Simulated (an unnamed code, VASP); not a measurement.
## One calculation of ZrO2, two programs

File INCAR:

```
PREC = Accurate
ENCUT = 600
EDIFF = 1E-6
ISMEAR = 0
SIGMA = 0.05
LREAL = F
LASPH = T
NELM = 120
ALGO = Normal
ISIF = 2
LWAVE = F
LCHARG = F
GGA = PE
NBANDS = 33
GGA_COMPAT = F
```

Contents of KPOINTS:

```
Automatic mesh
0
Gamma
  8 8 8
```

POSCAR

```
ZrO2
1.0
   -1.9348344134      2.0154525140      5.7575696060
    1.9348344134     -2.0154525140      5.7575696060
    1.9348344134      2.0154525140     -5.7575696060
Zr O
2 4
Direct
    0.0000000000      0.0000000000      0.0000000000
    0.7500000000      0.2500000000      0.5000000000
    0.7988244915      0.7988244915      0.0000000000
    0.2011755085      0.2011755085      0.0000000000
    0.9511755085      0.4511755085      0.5000000000
    0.5488244915      0.0488244915      0.5000000000
```

Input for the unnamed code:

```yaml
crystal:
  lattice:
    - [-1.9348344134, 2.015452514, 5.757569606]
    - [1.9348344134, -2.015452514, 5.757569606]
    - [1.9348344134, 2.015452514, -5.757569606]
  atoms:
    - { symbol: Zr, position: [0.0, 0.0, 0.0] }
    - { symbol: Zr, position: [0.75, 0.25, 0.5] }
    - { symbol: O, position: [0.7988244915, 0.7988244915, 0.0] }
    - { symbol: O, position: [0.2011755085, 0.2011755085, 0.0] }
    - { symbol: O, position: [0.9511755085, 0.4511755085, 0.5] }
    - { symbol: O, position: [0.5488244915, 0.0488244915, 0.5] }
basis:
  ecutwfc: 520.0
kpoints:
  mp_grid: { grid: [8, 8, 8] }
hamiltonian:
  xc: pbe
scf:
  occupations: { method: gaussian, width: 0.05 }
output:
  forces: true
  stress: true
  eigenvalues: true
```

Change from the starting cell: normal strain along x -0.0400, normal strain along z +0.0700.

Alike in both runs: task single point; functional PBE; k mesh 8 × 8 × 8; occupations gaussian, width 0.05 eV; no spin polarisation.

|  | VASP | unnamed code |
| --- | --- | --- |
| version | VASP 6.6.1 | unnamed code |
| potentials or method | VASP PAW PBE potentials, release 64 (Zr_sv, O) | scalar-relativistic, plane waves, PAW |
| plane-wave cutoff (eV) | 600 | 520 |
| valence electrons in the cell | 48 | 48 |

The unnamed code gave:

```
gap on the k mesh at the Fermi level (eV)                     : 4.04
least direct gap on the mesh (eV)                             : 4.11
pressure (GPa)                                                : -2.9
traceless stress, the component that is largest in VASP (GPa) : 12.21
rms of the force components (eV/Å)                            : 0.524
```

Problem. Estimate VASP's values.

Solution. gap on the k mesh at the Fermi level (eV): 4.03; least direct gap on the mesh (eV): 4.11; pressure (GPa): -2.8; traceless stress, the component that is largest in VASP (GPa): 12.38; rms of the force components (eV/Å): 0.531.

Atom by atom the forces differ by 0.007 eV/Å (rms over components).

How long it took:

|  | unnamed code | VASP |
| --- | --- | --- |
| wall time | 18 s | not given |
| run on | 2 threads | 1 core |
| processor | Intel Xeon at 2.5 GHz (Skylake/Cascade Lake) | virtual AMD Turin |
| launch command | `dft run input.yaml --threads 2 --pin off --max-ram 4096MiB --backend cpu --events-out ev --progress --plain --runs-dir out` | `mpirun -np 1 vasp_std > vasp.out` |

Each run was timed once on a host shared with other jobs, which can slow it. A time includes anything else that the run computed. The unnamed code was a development build.
